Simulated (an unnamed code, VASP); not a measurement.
One calculation of CaO, two programs

File POSCAR:

```
CaO
1.0
    2.9101886460      0.0000000000      0.0000000000
    0.0000000000      2.9101886460      0.0000000000
    0.0000000000      0.0000000000      2.9101886460
Ca O
1 1
Direct
    0.0000000000      0.0000000000      0.0000000000
    0.5000000000      0.5000000000      0.5000000000
```

Contents of INCAR.step1:

```
PREC = Accurate
ENCUT = 1480
ISMEAR = 0
SIGMA = 0.05
LREAL = F
LASPH = T
NELM = 120
NBANDS = 15
GGA = PE
ALGO = Normal
EDIFF = 1E-5
LWAVE = T
LCHARG = F
GGA_COMPAT = F
```

INCAR.step2

```
PREC = Accurate
ENCUT = 1480
EDIFF = 1E-6
ISMEAR = 0
SIGMA = 0.05
LREAL = F
LASPH = T
NELM = 120
ALGO = Normal
ISIF = 2
LWAVE = F
LCHARG = F
METAGGA = R2SCAN
LMIXTAU = T
NBANDS = 15
ISTART = 1
GGA_COMPAT = F
```

KPOINTS

```
regular mesh
0
Gamma
  8 8 8
```

Input for the unnamed code:

```yaml
crystal:
  lattice:
    - [2.910188646, 0.0, 0.0]
    - [0.0, 2.910188646, 0.0]
    - [0.0, 0.0, 2.910188646]
  atoms:
    - { symbol: Ca, position: [0.0, 0.0, 0.0] }
    - { symbol: O, position: [0.5, 0.5, 0.5] }
basis:
  ecutwfc: 500
  ecutrho_ratio: 4
kpoints:
  mp_grid: { grid: [8, 8, 8] }
hamiltonian:
  xc: r2scan
scf:
  occupations: { method: gaussian, width: 0.05 }
output:
  forces: true
  stress: true
  eigenvalues: true
```

Alike in both runs: task single point; functional r2SCAN; k mesh 8 × 8 × 8; occupations gaussian, width 0.05 eV; no spin polarisation.

|  | VASP | unnamed code |
| --- | --- | --- |
| version | VASP 6.6.1 | unnamed code |
| potentials or method | VASP PAW PBE potentials, release 64 (Ca_sv, O_h) | scalar-relativistic, plane waves, PAW |
| plane-wave cutoff (eV) | 1480 | 500 |
| valence electrons in the cell | 16 | 16 |

|  | VASP | unnamed code | unnamed code less VASP |
| --- | --- | --- | --- |
| gap on the k mesh at the Fermi level (eV) | 3.28 | 3.28 | -0.006 |
| least direct gap on the mesh (eV) | 3.59 | 3.58 | -0.003 |
| pressure (GPa) | 0.1 | -0.9 | -1.02 |

VASP's potentials were made for PBE, not for r2SCAN. With one functional, cell and mesh, what is left measures potentials, basis and numerics.

How long it took:

|  | unnamed code | VASP |
| --- | --- | --- |
| wall time | 1.2 s | not given |
| run on | 2 threads | 1 core |
| processor | Arm Neoverse V1 | AMD EPYC 7R43 (Zen 3) |
| launch command | `dft run input.yaml --threads 2 --pin off --max-ram 2662MiB --backend cpu --events-out ev --progress --plain --runs-dir out` | `mpirun -np 1 vasp_std > vasp.out` |

Each run was timed once on a host shared with other jobs, which can slow it. A time includes anything else that the run computed. The unnamed code was a development build. These times show the scale of the cost.
